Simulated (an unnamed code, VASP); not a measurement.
Ni: VASP beside the unnamed code

File INCAR:

```
SYSTEM = Ni
PREC     = Accurate       ! precision mode
ENCUT    = 690            ! plane-wave cutoff, eV
EDIFF    = 1E-6           ! SCF threshold, eV
ISMEAR   = -1             ! smearing method
SIGMA    = 0.1            ! smearing width, eV
LREAL    = .FALSE.        ! projectors in reciprocal space
LASPH    = .TRUE.         ! aspherical terms in the spheres
NELM     = 200            ! most SCF steps
ALGO     = Normal         ! electronic algorithm
ISIF     = 2              ! what is computed and relaxed
LWAVE    = .FALSE.        ! write WAVECAR
LCHARG   = .FALSE.        ! write CHGCAR
ISPIN    = 2              ! spin polarisation
MAGMOM   = 1 1            ! initial moments
LORBIT   = 11             ! projections on sites
LMAXMIX  = 4              ! l up to which the mixer works
GGA      = PE             ! functional
NBANDS   = 29             ! bands
GGA_COMPAT= .FALSE.
```

KPOINTS

```
Automatic mesh
0
G
  14 14 14
  0 0 0
```

POSCAR

```
Ni
1.0
    0.0000000000      2.1529633205      2.1529633205
    2.1529633205      0.0000000000      2.1529633205
    2.1529633205      2.1529633205      0.0000000000
Ni
2
Direct
   -0.1250000000     -0.1250000000     -0.1250000000
    0.1250000000      0.1250000000      0.1250000000
```

Input for the unnamed code:

```yaml
crystal:
  lattice:
    - [0.0, 2.1529633205, 2.1529633205]
    - [2.1529633205, 0.0, 2.1529633205]
    - [2.1529633205, 2.1529633205, 0.0]
  atoms:
    - { symbol: Ni, position: [-0.125, -0.125, -0.125], spin: 1.0 }
    - { symbol: Ni, position: [0.125, 0.125, 0.125], spin: 1.0 }
magnetization:
  spin_polarized: true
kpoints:
  mp_grid: { grid: [14, 14, 14] }
scf:
  occupations: { method: fermi_dirac, width: 0.1 }
hamiltonian:
  xc: pbe
  pseudopotentials: { kind: paw }
output:
  forces: true
  stress: true
  eigenvalues: true
  populations: true
```

Change from the starting cell: volume scaled by 0.6, PAW files.

Alike in both runs: task single point; functional PBE; k mesh 14 × 14 × 14; occupations fermi-dirac, width 0.1 eV; collinear spin.

|  | VASP | unnamed code |
| --- | --- | --- |
| version | VASP 6.6.1 | unnamed code |
| potentials or method | VASP PAW PBE potentials, release 64 (Ni_sv_GW) | PAW with the unnamed code's default frozen-core files, scalar-relativistic |
| plane-wave cutoff (eV) | 690 | 420 |
| valence electrons in the cell | 36 | 36 |

VASP gave:

```
pressure (GPa)                                                : 154.0
net moment per atom (μB)                                      : 0.72
size of the moment on the site where the two differ most (μB) : 0.73
```

Problem. What did the unnamed code give for the same quantities?

Solution. Pressure (GPa): 153.6; net moment per atom (μB): 0.72; size of the moment on the site where the two differ most (μB): 0.72.

Site moments also hang on the region over which each program counts them. Both programs put the cell under a high pressure, so it lies far from rest at this level.

Noted on VASP's run: the cell as given lies far from equilibrium.

Run times:

- unnamed code: 5.5 s of wall time on 1 thread of an Intel Xeon 6975P-C (Granite Rapids), started by `dft run input.yaml --threads 1 --pin off --max-ram 3072MiB --backend cpu --events-out ev --progress --plain --runs-dir out`.

Each time is that of a single run on a host shared with other jobs, which can slow it. A time includes anything else that the run computed. The unnamed code was a development build. These times show the scale of the cost.
